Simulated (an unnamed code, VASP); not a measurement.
**Ga in VASP and in the unnamed code**

```xyz
1
Lattice="-1.4026 1.4026 2.3416 1.4026 -1.4026 2.3416 1.4026 1.4026 -2.3416" Properties=species:S:1:pos:R:3 pbc="T T T"
Ga    0.0000    0.0000    0.0000
```

Change from the starting cell: volume scaled by 1.04.

Alike in both runs: task single point; functional revpbe exchange, lda correlation; k mesh 13 × 13 × 13; occupations gaussian, width 0.1 eV; collinear spin.

```csv
,VASP,unnamed code
version,VASP 6.6.1,unnamed code
potentials or method,"VASP PAW PBE potentials, release 64 (Ga_d), cutoff 500 eV","all-electron LAPW, scalar-relativistic"
```

```csv
,VASP,unnamed code,unnamed code less VASP
gap on the k mesh at the Fermi level (eV),none,none,-
pressure (GPa),10.7,10.7,0.00
"traceless stress, the component that is largest in VASP (GPa)",-0.16,-0.13,+0.036
net moment per atom (μB),0.00,0.00,0.000
```

VASP's potentials were made for PBE, not for revpbe exchange, lda correlation. A gap of «none» marks a metal or a gap that the smearing closes. The unnamed code ran all-electron here, and VASP with PAW potentials.

How long it took:

|  | VASP | unnamed code |
| --- | --- | --- |
| wall time | not given | 66 s |
| run on | 1 core | 1 thread |
| processor | Intel Xeon 6975P-C (Granite Rapids) | Arm Neoverse N1 |
| launch command | `mpirun -np 1 vasp_std > vasp.out` | `dft run input.yaml --threads 1 --pin off --max-ram 2560MiB --backend cpu --events-out ev --progress --plain --runs-dir out` |

Each time is that of a single run on a host shared with other jobs, which can slow it. A time includes anything else that the run computed. The unnamed code was a development build. These times show the scale of the cost.
